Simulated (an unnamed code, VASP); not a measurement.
## Two plane-wave programs on HfO2

Contents of POSCAR:

```
HfO2
1.0
    0.0000000000     -4.8382036357      0.0000000000
    0.0000000000      0.0000000000     -3.2203479143
   10.1764072713      0.0000000000      0.0000000000
Hf O
4 8
Direct
    1.0000000000      0.0000000000      0.0463547539
    1.0000000000      0.0000000000      0.5217881270
    0.5000000000      0.5000000000      0.7595048136
    0.5000000000      0.5000000000      0.2840714405
    0.1949191830      0.5000000000      0.6144592117
    0.1949191830      0.5000000000      0.1390258386
    0.6949191830      0.0000000000      0.6668337290
    0.6949191830      0.0000000000      0.1914003558
    0.3050808170      0.0000000000      0.8521758983
    0.3050808170      0.0000000000      0.3767425251
    0.8050808170      0.5000000000      0.9045504155
    0.8050808170      0.5000000000      0.4291170424
```

INCAR.step1

```
SYSTEM = HfO2
PREC = Accurate
ENCUT = 520
ISMEAR = 0
SIGMA = 0.05
LREAL = .FALSE.
LASPH = .TRUE.
NELM = 100
NBANDS = 56
GGA = PE
ALGO = Normal
EDIFF = 1E-4
LWAVE = .TRUE.
LCHARG = .FALSE.
```

INCAR.step2

```
SYSTEM = HfO2
PREC = Accurate
ENCUT = 520
EDIFF = 1E-6
ISMEAR = 0
SIGMA = 0.05
LREAL = .FALSE.
LASPH = .TRUE.
NELM = 100
ALGO = Normal
ISIF = 2
LWAVE = .FALSE.
LCHARG = .FALSE.
METAGGA = R2SCAN
LMIXTAU = .TRUE.
NBANDS = 56
ISTART = 1
```

The input KPOINTS:

```
Automatic mesh
0
G
  5 7 3
  0 0 0
```

Input for the unnamed code:

```yaml
crystal:
  lattice:
    - [0.0, -4.8382036357, 0.0]
    - [0.0, 0.0, -3.2203479143]
    - [10.1764072713, 0.0, 0.0]
  atoms:
    - { symbol: Hf, position: [1.0, 0.0, 0.0463547539] }
    - { symbol: Hf, position: [1.0, 0.0, 0.521788127] }
    - { symbol: Hf, position: [0.5, 0.5, 0.7595048136] }
    - { symbol: Hf, position: [0.5, 0.5, 0.2840714405] }
    - { symbol: O, position: [0.194919183, 0.5, 0.6144592117] }
    - { symbol: O, position: [0.194919183, 0.5, 0.1390258386] }
    - { symbol: O, position: [0.694919183, 0.0, 0.666833729] }
    - { symbol: O, position: [0.694919183, 0.0, 0.1914003558] }
    - { symbol: O, position: [0.305080817, 0.0, 0.8521758983] }
    - { symbol: O, position: [0.305080817, 0.0, 0.3767425251] }
    - { symbol: O, position: [0.805080817, 0.5, 0.9045504155] }
    - { symbol: O, position: [0.805080817, 0.5, 0.4291170424] }
basis:
  ecutwfc: 500
kpoints:
  mp_grid: { grid: [5, 7, 3] }
hamiltonian:
  xc: r2scan
scf:
  occupations: { method: gaussian, width: 0.05 }
output:
  forces: true
  stress: true
  eigenvalues: true
```

Alike in both runs: task single point; functional r2SCAN; k mesh 5 × 7 × 3; occupations gaussian, width 0.05 eV; no spin polarisation.

```csv
,VASP,unnamed code
version,VASP 6.6.1,unnamed code
potentials or method,"VASP PAW PBE potentials, release 64 (Hf_pv, O)","scalar-relativistic, plane waves, PAW"
plane-wave cutoff (eV),520,500
valence electrons in the cell,88,152
```

VASP gave:

```
gap on the k mesh at the Fermi level (eV)                     : 2.54
least direct gap on the mesh (eV)                             : 2.54
pressure (GPa)                                                : -9.9
traceless stress, the component that is largest in VASP (GPa) : -5.84
rms of the force components (eV/Å)                            : 1.294
```

Q: Which values does the unnamed code return?

A: gap on the k mesh at the Fermi level (eV): 2.58; least direct gap on the mesh (eV): 2.58; pressure (GPa): -7.1; traceless stress, the component that is largest in VASP (GPa): -6.02; rms of the force components (eV/Å): 1.312.

VASP's potentials were made for PBE, not for r2SCAN. Atom by atom the forces differ by 0.039 eV/Å (rms over components). The functional is the same, so the differences come from potentials, cutoffs and numerics. VASP's potentials hold 88 valence electrons a cell and the unnamed code's 152, so a difference there can come from the potentials and not from the codes.

Spin-orbit coupling is off throughout.

Run times:

- unnamed code: 70 s of wall time on 2 threads of an Arm Neoverse V1, started by `dft run input.yaml --threads 2 --pin off --max-ram 5120MiB --backend cpu --events-out ev --progress --plain --runs-dir out`.

Each run was timed once on a host shared with other jobs, which can slow it. A run may also have computed things that aren't shown. The unnamed code was a development build.
